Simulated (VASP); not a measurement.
Wanted: the native input for a VASP 6.6.1 run.

```
Task                   : single point
Functional             : PBE
Potentials or basis    : VASP PAW PBE potentials, release 64 (O, H)
Cutoff                 : 520 eV
k mesh                 : 1 × 1 × 1
Occupations            : gaussian, width 0.005 eV
Spin                   : collinear spin, ferromagnetic start
Starting moments       : [1.0, 0.0] μB
Dipole correction      : no
Further INCAR settings : ALGO = Normal; EDIFF = 1e-06; NBANDS = 14; ISYM = 0
```

The structure of OH lies in POSCAR:

```
HO
1.0
   15.0000000000      0.0000000000      0.0000000000
    0.0000000000     15.5000000000      0.0000000000
    0.0000000000      0.0000000000     16.0000000000
O H
1 1
Direct
    0.4875692227      0.4989729532      0.4715619717
    0.5124307773      0.5010270468      0.5284380283
```

These files were run (other wordings do the same):

INCAR

```
SYSTEM = HO
PREC = Accurate ; ENCUT = 520
EDIFF = 1E-6 ; ISMEAR = 0
SIGMA = 0.005 ; LREAL = .False.
LASPH = .True. ; NELM = 150
ALGO = Normal ; ISIF = 2
LWAVE = .False. ; LCHARG = .False.
ISPIN = 2 ; MAGMOM = 1 0
LORBIT = 11 ; GGA = PE
NBANDS = 14 ; ISYM = 0
```

KPOINTS

```
regular mesh
0
Gamma
  1 1 1
  0 0 0
```

Potentials or basis: VASP PAW PBE potentials, release 64 (O, H).

Command:

```bash
$ cat potpaw_PBE.64/O/POTCAR potpaw_PBE.64/H/POTCAR > POTCAR
$ mpirun -np 1 vasp_gam > vasp.out
```

Results of the run:

```
Largest force                                         : 0.124 eV/Å
Gap between the frontier levels                       : 0.92 eV
Net moment                                            : 1.00 μB per cell
Site moments                                          : O +0.77; H -0.00 μB
Valence electrons inside the program's atomic spheres : O 4.85; H 0.73
```

Run time: 25 min on 1 thread of Intel Xeon 8259CL (shared host), peak memory 3.5 GiB.
